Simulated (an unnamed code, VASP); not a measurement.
**Ti in VASP and in the unnamed code**

```
CELL_PARAMETERS angstrom
4.19240 0.00000 0.00000
-2.09620 3.63072 0.00000
0.00000 0.00000 24.74399
ATOMIC_POSITIONS crystal
Ti 0.33333 0.66667 0.32445
Ti 0.66667 0.33333 0.32445
Ti 0.00000 0.00000 0.26996
```

Alike in both runs: task single point; functional PBE; k mesh 6 × 6 × 1; occupations gaussian, width 0.1 eV; collinear spin.

```csv
,VASP,unnamed code
version,VASP 6.6.1,unnamed code
potentials or method,"VASP PAW PBE potentials, release 64 (Ti_sv)","scalar-relativistic, plane waves, PAW"
plane-wave cutoff (eV),520,420
valence electrons in the cell,36,36
```

|  | VASP | unnamed code | unnamed code less VASP |
| --- | --- | --- | --- |
| gap on the k mesh at the Fermi level (eV) | none | none | - |
| rms of the force components (eV/Å) | 0.003 | 0.012 | +0.0086 |
| net moment per atom (μB) | 0.26 | 0.26 | +0.001 |
| size of the moment on the site where the two differ most (μB) | 0.20 | 0.17 | -0.027 |

Site moments also hang on the region over which each program counts them. Atom by atom the forces differ by 0.009 eV/Å (rms over components). A gap of «none» marks a metal or a gap that the smearing closes. The unnamed code's warnings: slab cell height set.

Time and hardware:

|  | VASP | unnamed code |
| --- | --- | --- |
| wall time | not given | 47 s |
| run on | 1 core | 1 thread |
| processor | Intel Xeon Platinum 8488C (Sapphire Rapids) | Intel Xeon at 2.5 GHz (Skylake/Cascade Lake) |
| launch command | `mpirun -np 1 vasp_std > vasp.out` | `dft run input.yaml --threads 1 --pin off --max-ram 2560MiB --backend cpu --events-out ev --progress --plain --runs-dir out` |

Each time is that of a single run on a host shared with other jobs, which can slow it. A time includes anything else that the run computed. The unnamed code was a development build. These times show the scale of the cost.
